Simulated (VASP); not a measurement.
A run of VASP 6.6.1:

Contents of INCAR:

```
ALGO = Normal
EDIFF = 1E-6
ENCUT = 600
GGA = PE
GGA_COMPAT = False
ISIF = 2
ISMEAR = 0
LASPH = True
LCHARG = False
LREAL = False
LWAVE = False
NBANDS = 26
NELM = 120
PREC = Accurate
SIGMA = 0.15
```

File KPOINTS:

```
k-points
0
Gamma
  4 4 4
```

Contents of POSCAR:

```
NbAl2N3
1.0
   -2.9185513305      2.3618920841      2.5891718915
    2.9185513305     -2.3618920841      2.5891718915
    2.9185513305      2.3618920841     -2.5891718915
Al Nb N
2 1 3
Direct
    0.3507340135      0.6059184209      0.7448155926
    0.8611028283      0.6059184209      0.2551844074
    1.1022038260      1.1022038260      0.0000000000
    0.3087670411      0.0388641661      0.7300971250
    0.3087670411      0.5786699161      0.2699028750
    0.8184861199      0.3184861199      0.5000000000
```

Potentials or basis: VASP PAW PBE potentials, release 64 (Al, Nb_sv, N).

Command:

```sh
$ cat potpaw_PBE.64/Al/POTCAR potpaw_PBE.64/Nb_sv/POTCAR potpaw_PBE.64/N/POTCAR > POTCAR
$ mpirun -np 1 vasp_std > vasp.out
```

Hardware: 1 thread of Intel(R) Xeon(R) Processor (Emerald Rapids), with other jobs on the host.

Question: How long does it take, and how much memory?

Answer: Run time: 68 s on 1 thread of Intel(R) Xeon(R) Processor (Emerald Rapids) (shared host), peak memory 0.22 GiB. Counts: scf iterations 17, k points 18.
